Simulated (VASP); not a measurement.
# KScS2 (P1) in VASP: density of states with RPBE

Aim: the density of states of KScS2 with RPBE.

Everything below comes from runs of VASP 6.6.1. Logs are shortened: lines on timing, memory, paths and dates and some standing lists are left out, and cuts for length are marked.

### 1 The cell of the first run

The typed cell holds 8 atoms: a = 6.600 Å, b = 4.047 Å, c = 7.706 Å, α = 104.10°, β = 98.13°, γ = 87.28°.

### 2 Density of states, RPBE

File POSCAR:

```
KScS2
1.0
    5.6335460000      3.4385730000      0.0470530000
   -1.9424520000      3.5504680000      0.0529600000
    0.0266900000     -2.2353830000      7.3745270000
K Sc S
2 2 4
Direct
    0.0019740000      0.0172550000      0.9827850000
    0.5002880000      0.5113300000      0.9898270000
    0.2399910000      0.7749650000      0.5156100000
    0.7498640000      0.2424250000      0.5034450000
    0.1127660000      0.3674950000      0.7075230000
    0.6329570000      0.8464880000      0.6867210000
    0.3806430000      0.1390520000      0.3136710000
    0.8800040000      0.6002790000      0.3030590000
```

File INCAR.step1:

```
SYSTEM = KScS2
PREC = Accurate
ENCUT = 520
EDIFF = 1E-6
ISMEAR = -1
SIGMA = 0.1
LREAL = .False.
LASPH = .True.
NELM = 100
ALGO = Normal
ISIF = 2
LWAVE = .False.
LCHARG = .True.
LMAXMIX = 4
GGA = RP
NBANDS = 42
```

File KPOINTS.step1:

```
Automatic mesh
0
Gamma
  3 5 3
  0 0.5 0.5
```

File INCAR.step2:

```
SYSTEM = KScS2
PREC = Accurate
ENCUT = 520
EDIFF = 1E-6
ISMEAR = -5
SIGMA = 0.1
LREAL = .False.
LASPH = .True.
NELM = 100
ALGO = Normal
ISIF = 2
LWAVE = .False.
LCHARG = .False.
LMAXMIX = 4
GGA = RP
LORBIT = 11
NBANDS = 42
NEDOS = 1001
ICHARG = 11
```

File KPOINTS.step2:

```
regular mesh
0
Gamma
  5 8 5
  0 0 0
```

Potentials or basis: VASP PAW PBE potentials, release 64 (K_sv, Sc_sv, S).

Run with:

```sh
$ cat potpaw_PBE.64/K_sv/POTCAR potpaw_PBE.64/Sc_sv/POTCAR potpaw_PBE.64/S/POTCAR > POTCAR
$ cp INCAR.step1 INCAR
$ cp KPOINTS.step1 KPOINTS
$ mpirun -np 1 vasp_std > vasp.out
$ cp INCAR.step2 INCAR
$ cp KPOINTS.step2 KPOINTS
$ mpirun -np 1 vasp_std > vasp.out
```

OUTCAR:

```text
SYSTEM = KScS2
   PREC = Accurate
   ENCUT = 520
   EDIFF = 1E-6
   ISMEAR = -5
   LREAL = .False.
   LASPH = .True.
   NELM = 100
   ISIF = 2
   GGA = RP
   LORBIT = 11
   ICHARG = 11

 ion  position               nearest neighbor table
   1  0.002  0.017  0.983-   5 3.01   6 3.07   5 3.08   8 3.14   7 3.27   2 3.79   2 3.79
   2  0.500  0.511  0.990-   5 3.09   8 3.19   6 3.21   7 3.25   6 3.28   1 3.79   1 3.79
   3  0.240  0.775  0.516-   5 2.66   7 2.67   5 2.70   8 2.71   6 2.73   7 2.85
   4  0.750  0.242  0.503-   6 2.59   8 2.61   6 2.65   7 2.65   5 2.67   8 2.84
   5  0.113  0.367  0.708-   3 2.66   4 2.67   3 2.70   1 3.01   1 3.08   2 3.09
   6  0.633  0.846  0.687-   4 2.59   4 2.65   3 2.73   1 3.07   2 3.21   2 3.28
   7  0.381  0.139  0.314-   4 2.65   3 2.67   3 2.85   2 3.25   1 3.27
   8  0.880  0.600  0.303-   4 2.61   3 2.71   4 2.84   1 3.14   2 3.19

  LATTYP: Found a triclinic cell.
 ALAT       =    12.4619447845
 B/A-ratio  =     0.3247837499
 C/A-ratio  =     1.3742604029
 COS(alpha) =     0.0011870940
 COS(beta)  =     0.5553222631
 COS(gamma) =     0.8002039951

  Lattice vectors:

 A1 = (  -3.9115940000,   9.3363190000,  -7.2686070000)
 A2 = (  -1.9424520000,   3.5504680000,   0.0529600000)
 A3 = (   7.5226180000,   4.3588710000, -14.7549610000)

Analysis of symmetry for initial positions (statically):
=====================================================================
 Subroutine PRICEL returns:
 Original cell was already a primitive cell.

 Routine SETGRP: Setting up the symmetry group for a
 triclinic supercell.

 Subroutine GETGRP returns: Found  1 space group operations
 (whereof  1 operations were pure point group operations)
 out of a pool of  2 trial point group operations.

The static configuration has the point symmetry C_1 .

Analysis of symmetry for dynamics (positions and initial velocities):
=====================================================================
 Subroutine PRICEL returns:
 Original cell was already a primitive cell.

 Routine SETGRP: Setting up the symmetry group for a
 triclinic supercell.

 Subroutine GETGRP returns: Found  1 space group operations
 (whereof  1 operations were pure point group operations)
 out of a pool of  2 trial point group operations.

The dynamic configuration has the point symmetry C_1 .

 Subroutine INISYM returns: Found  1 space group operations
 (whereof  1 operations are pure point group operations),
 and found     1 'primitive' translations

----------------------------------------------------------------------------------------

                                     Primitive cell

  volume of cell :     197.6313

  direct lattice vectors                    reciprocal lattice vectors
     5.633546000  3.438573000  0.047053000     0.133083205  0.072488910  0.021491343
    -1.942452000  3.550468000  0.052960000    -0.128841078  0.210206983  0.064184711
     0.026690000 -2.235383000  7.374527000     0.000076135 -0.001972111  0.135003851

  length of vectors
     6.600215057  4.047437159  7.705926160     0.153060966  0.254767887  0.135018276

  position of ions in fractional coordinates (direct lattice)
     0.001974000  0.017255000  0.982785000
     0.500288000  0.511330000  0.989827000
     0.239991000  0.774965000  0.515610000
     0.749864000  0.242425000  0.503445000
     0.112766000  0.367495000  0.707523000
     0.632957000  0.846488000  0.686721000
     0.380643000  0.139052000  0.313671000
     0.880004000  0.600279000  0.303059000

  ion indices of the primitive-cell ions
   primitive index   ion index
                 1           1
                 2           2
                 3           3
                 4           4
                 5           5
                 6           6
                 7           7
                 8           8

----------------------------------------------------------------------------------------

 KPOINTS: regular mesh

Automatic generation of k-mesh.
 Grid dimensions read from file:
 generate k-points for:    5    8    5

 Generating k-lattice:

  Cartesian coordinates                     Fractional coordinates (reciprocal lattice)
     0.026616641  0.014497782  0.004298269     0.200000000  0.000000000 -0.000000000
    -0.016105135  0.026275873  0.008023089     0.000000000  0.125000000 -0.000000000
     0.000015227 -0.000394422  0.027000770     0.000000000  0.000000000  0.200000000

  Length of vectors
     0.030612193  0.031845986  0.027003655

  Shift w.r.t. Gamma in fractional coordinates (k-lattice)
     0.000000000  0.000000000  0.000000000

 TETIRR: Found    598 inequivalent tetrahedra from     1200

 Subroutine IBZKPT returns following result:
 ===========================================

 Found    101 irreducible k-points:

 Following reciprocal coordinates:
            Coordinates               Weight
  0.000000  0.000000  0.000000      1.000000
  0.200000  0.000000 -0.000000      2.000000
  0.400000 -0.000000 -0.000000      2.000000
  0.000000  0.125000 -0.000000      2.000000
  0.200000  0.125000 -0.000000      2.000000
  0.400000  0.125000 -0.000000      2.000000
[... 16 lines left out ...]
  0.200000  0.000000  0.200000      2.000000
  0.400000  0.000000  0.200000      2.000000
 [... further k-points ...]
   k-points           NKPTS =    101   k-points in BZ     NKDIM =    101   number of bands    NBANDS=     42
   number of dos      NEDOS =   1001   number of ions     NIONS =      8
   total plane-waves  NPLWV =  90000
   dimension x,y,z NGX =    50 NGY =   30 NGZ =   60
   dimension x,y,z NGXF=   100 NGYF=   60 NGZF=  120
   ions per type =               2   2   4
   NGX,Y,Z   is equivalent  to a cutoff of  12.59, 12.32, 12.94 a.u.
   NGXF,Y,Z  is equivalent  to a cutoff of  25.19, 24.64, 25.89 a.u.
 SYSTEM =  KScS2
   PREC   = accura    normal or accurate (medium, high low for compatibility)
   ISTART =      0    job   : 0-new  1-cont  2-samecut
   ICHARG =     11    charge: 1-file 2-atom 10-const
   ISPIN  =      1    spin polarized calculation?
   LNONCOLLINEAR =      F non collinear calculations
   LSORBIT =      F    spin-orbit coupling
   LASPH  =      T    aspherical Exc in radial PAW
   ENCUT  =  520.0 eV  38.22 Ry    6.18 a.u.  12.27  7.53 14.33*2*pi/ulx,y,z
   NELM   =    100;   NELMIN=  2; NELMDL=  0     # of ELM steps
   EDIFF  = 0.1E-05   stopping-criterion for ELM
   LREAL  =      F    real-space projection
   EDIFFG = 0.1E-04   stopping-criterion for IOM
   NSW    =      0    number of steps for IOM
   IBRION =     -1    ionic relax: 0-MD 1-quasi-New 2-CG
   NFREE  =      0    steps in history (QN), initial steepest desc. (CG)
   ISIF   =      2    stress and relaxation
   ISYM   =      2    0-nonsym 1-usesym 2-fastsym
   POTIM  = 0.5000    time-step for ionic-motion
   TEBEG  =    0.0;   TEEND  =   0.0 temperature during run
   PSTRESS=    0.0 pullay stress
   NELECT =      64.0000    total number of electrons
   NUPDOWN=      -1.0000    fix difference up-down
   EMIN   =  10.00;   EMAX   =-10.00  energy-range for DOS
   EFERMI =   0.00;   METHOD = LEGACY
   ISMEAR =    -5;   SIGMA  =   0.10  broadening in eV -4-tet -1-fermi 0-gaus
   EFERMI_NEDOS =   21; number of points for ismear=-14 and -15
   IALGO  =     38    algorithm
   IMIX   =      4    mixing-type and parameters
     AMIX     =   0.40;   BMIX     =  1.00
     AMIX_MAG =   1.60;   BMIX_MAG =  1.00
  volume/ion in A,a.u.               =      24.70       166.71
  Fermi-wavevector in a.u.,A,eV,Ry     =   1.124216  2.124459 17.195866  1.263861
  Thomas-Fermi vector in A             =   2.260886
   LORBIT       =     11    0 simple, 1 ext, 2 COOP (PROOUT), +10 PAW based schemes
   GGA     = RP    functional components
   LHFCALC =     F    Hartree Fock is set to
   AEXX    =    0.0000 exact exchange contribution
   IVDW    =     0    specifies the selected vdW correction
   LEPSILON=     F    determine dielectric tensor
   LRPA    =     F    only Hartree local field effects (RPA)
 non-spin polarized calculation
 Fermi weights with tetrahedron method with Bloechl corrections
  energy-cutoff  :      520.00
  volume of cell :      197.63
 maximum number of plane-waves:      5354
 NGX is ok and might be reduce to    50

 number of electron      64.0000000 magnetization

 Free energy of the ion-electron system (eV)
  ---------------------------------------------------
  ext. energy  EPLUGINS =         0.00000000
  ---------------------------------------------------
  free energy    TOTEN  =       -42.35615480 eV

  energy without entropy =      -42.35615480  energy(sigma->0) =      -42.35615480

 E-fermi :   2.4405     XC(G=0):  -8.6344

 val. band max:        2.3934362873   @ k =   0.0000   0.0000   0.0000
 cond. band min:       3.9713495010   @ k =   0.4000   0.5000  -0.0000
 fundamental gap:      1.5779132137
 Fermi energy:         2.4405074332

 k-point     1 :       0.0000    0.0000    0.0000
  band No.  band energies     occupation
      1     -47.4780      2.00000
      2     -47.1905      2.00000
      3     -27.4045      2.00000
      4     -27.2165      2.00000
      5     -26.0053      2.00000
      6     -25.9874      2.00000
[... 34 lines left out ...]
     41       6.1716      0.00000
     42       6.4516      0.00000
[... 994 lines left out ...]
      2     -47.1906      2.00000
      3     -27.4031      2.00000
      4     -27.2180      2.00000
      5     -26.0046      2.00000
      6     -25.9854      2.00000
[... 34 lines left out ...]
     41       6.2626      0.00000
     42       6.4752      0.00000

 [... further k-points ...]

------------------------ aborting loop because EDIFF is reached ----------------------------------------

  FORCE on cell =-STRESS in cart. coord.  units (eV):
  Direction    XX          YY          ZZ          XY          YZ          ZX
  --------------------------------------------------------------------------------------
  -------------------------------------------------------------------------------------
  Total        1.6453268     -4.0830727     -0.4277954      0.6457763     -2.3631031      0.2107097
  in kB       13.3385007    -33.1010632     -3.4680949      5.2352443    -19.1574415      1.7082026
  external PRESSURE =      -7.7435524 kB  Pullay stress =       0.0000000 kB

 VOLUME and BASIS-vectors are now :
 -----------------------------------------------------------------------------
  energy-cutoff  :      520.00
  volume of cell :      197.63
      direct lattice vectors                 reciprocal lattice vectors
     5.633546000  3.438573000  0.047053000     0.133083205  0.072488910  0.021491343
    -1.942452000  3.550468000  0.052960000    -0.128841078  0.210206983  0.064184711
     0.026690000 -2.235383000  7.374527000     0.000076135 -0.001972111  0.135003851

 POSITION                                       TOTAL-FORCE (eV/Angst)
 -----------------------------------------------------------------------------------
      0.00383     -2.12885      7.24858         0.041881     -0.209421      0.576878
      1.85158      1.32310      7.35013         0.097452     -0.027194      0.303574
     -0.13957      2.42413      3.85471         0.483378      0.048336     -0.814711
      3.76693      2.31379      3.76079        -0.283533     -0.029866     -0.589570
     -0.05969      0.11095      5.24242         0.319724     -0.150387     -0.573603
      1.93986      3.64681      5.13886        -0.517615     -0.651182      0.137369
      1.88264      1.10139      2.33845        -0.114040      0.199484      0.437469
      3.79962      4.47978      2.30811        -0.027248      0.820230      0.522593
 -----------------------------------------------------------------------------------
    total drift:                               -0.000208      0.000180     -0.000676

  FREE ENERGIE OF THE ION-ELECTRON SYSTEM (eV)
  ---------------------------------------------------
  free  energy   TOTEN  =       -42.3561548013 eV

  energy  without entropy=      -42.3561548013  energy(sigma->0) =      -42.35615480

 total charge

# of ion       s       p       d       tot
------------------------------------------
    1        1.965   5.623   0.038   7.625
    2        1.962   5.619   0.032   7.613
    3        2.164   6.123   0.855   9.142
    4        2.173   6.142   0.891   9.206
    5        1.324   2.466   0.000   3.790
    6        1.323   2.463   0.000   3.786
    7        1.325   2.427   0.000   3.753
    8        1.326   2.434   0.000   3.760
--------------------------------------------------
tot         13.562  33.297   1.816  48.676
```

Run time: 24 min. Hardware: 1 thread of Intel Xeon Platinum 8259CL at 2.50GHz (Skylake/Cascade Lake), shared host; peak memory 0.76 GiB.

Results:

```
Valence electrons inside the program's atomic spheres : K 7.62, 7.61; Sc 9.14, 9.21; S 3.79, 3.75, 3.76
```

Caveat: the PAW data sets were made with another functional, which shifts forces and pressure a little.
